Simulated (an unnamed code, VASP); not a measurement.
# B5P in VASP and in the unnamed code

```
B P
1.0
    -4.34967    0.04135   -0.02286
    -0.02359   -0.02857   -4.55250
     0.08270   -8.65479   -0.05536
B P
10 2
Cartesian
  -1.8940 -6.5846 -3.7223
  -2.0963 -2.1706 -3.6777
  -2.2887 -7.9603 -2.4973
  -2.3708 -3.4791 -2.6912
  -3.3777 -6.6067 -2.6725
  -3.9083 -2.0578 -2.5623
  -1.9070 -5.0801 -2.3390
  -2.1590 -0.9463 -2.2935
  -0.5834 -6.4834 -2.3404
  -0.8714 -1.9326 -2.7885
  -2.0538 -6.4785 -0.9623
  -2.2418 -2.0829 -0.9674
```

Change from the starting cell: cell x2, atoms moved at random (sigma 0.15 Å) and cell strained at random (1.5 %), then relaxed without symmetry.

Alike in both runs: task relaxation of cell and atoms; functional PBE; k mesh 4 × 4 × 2; occupations gaussian, width 0.1 eV; no spin polarisation.

```csv
,VASP,unnamed code
version,VASP 6.6.1,unnamed code
potentials or method,"VASP PAW PBE potentials, release 64 (B, P)","scalar-relativistic, plane waves, PAW"
plane-wave cutoff (eV),500,420
valence electrons in the cell,40,40
```

```csv
,VASP,unnamed code,unnamed code less VASP
"gap on the k mesh at the Fermi level, each at its own relaxed structure (eV)",0.88,0.89,+0.002
relaxed volume (Å³/atom),13.47,13.49,+0.015
relaxed length of the cell vector where the two differ most in proportion (Å),4.414,4.418,+0.0047
```

Run times:

- unnamed code: 127 s of wall time on 1 thread of an Intel Xeon at 2.5 GHz (Skylake/Cascade Lake), started by `dft run input.yaml --threads 1 --pin off --max-ram 2560MiB --backend cpu --events-out ev --progress --plain --runs-dir out`.

Each time is that of a single run on a shared host, so it is rough. The unnamed code's time covers its whole relaxation, of 7 steps. The unnamed code was a development build. These times show the scale of the cost.
